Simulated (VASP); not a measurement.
Here is a VASP 6.6.1 calculation.

Contents of POSCAR:

```
MgSe
1.0
    0.0000000000      2.7721059552      2.7721059552
    2.7721059552      0.0000000000      2.7721059552
    2.7721059552      2.7721059552      0.0000000000
Mg Se
1 1
Direct
    0.0000000000      0.0000000000      0.0000000000
    0.5000000000      0.5000000000      0.5000000000
```

File INCAR.step1:

```
PREC = Accurate
ENCUT = 660
ISMEAR = 0
SIGMA = 0.05
LREAL = F
LASPH = T
NELM = 120
NBANDS = 11
GGA = PE
ALGO = Normal
EDIFF = 1E-5
LWAVE = T
LCHARG = F
GGA_COMPAT = F
```

File INCAR.step2:

```
PREC = Accurate
ENCUT = 660
EDIFF = 1E-6
ISMEAR = 0
SIGMA = 0.05
LREAL = F
LASPH = T
NELM = 120
ALGO = Normal
ISIF = 2
LWAVE = F
LCHARG = F
METAGGA = R2SCAN
LMIXTAU = T
NBANDS = 11
ISTART = 1
GGA_COMPAT = F
```

KPOINTS

```
regular mesh
0
Gamma
  8 8 8
```

Potentials or basis: VASP PAW PBE potentials, release 64 (Mg, Se).

Launch:

```sh
$ cat potpaw_PBE.64/Mg/POTCAR potpaw_PBE.64/Se/POTCAR > POTCAR
$ cp INCAR.step1 INCAR
$ mpirun -np 1 vasp_std > vasp.out
$ cp INCAR.step2 INCAR
$ mpirun -np 1 vasp_std > vasp.out
```

Estimate the pressure.

-2.7 GPa.

Predict the band gap on the k mesh.

2.37 eV (least direct gap 3.14 eV).

Caveat: the PAW data sets were made with another functional, which shifts forces and pressure a little. r2SCAN opens gaps a little over a GGA but as a rule still falls short of measured ones.

Time and hardware: the r2SCAN single point behind this (2 atoms in its input) took 2.3 min on one MPI rank of Intel Xeon 8259CL. The host was shared with other jobs, which can slow a run.
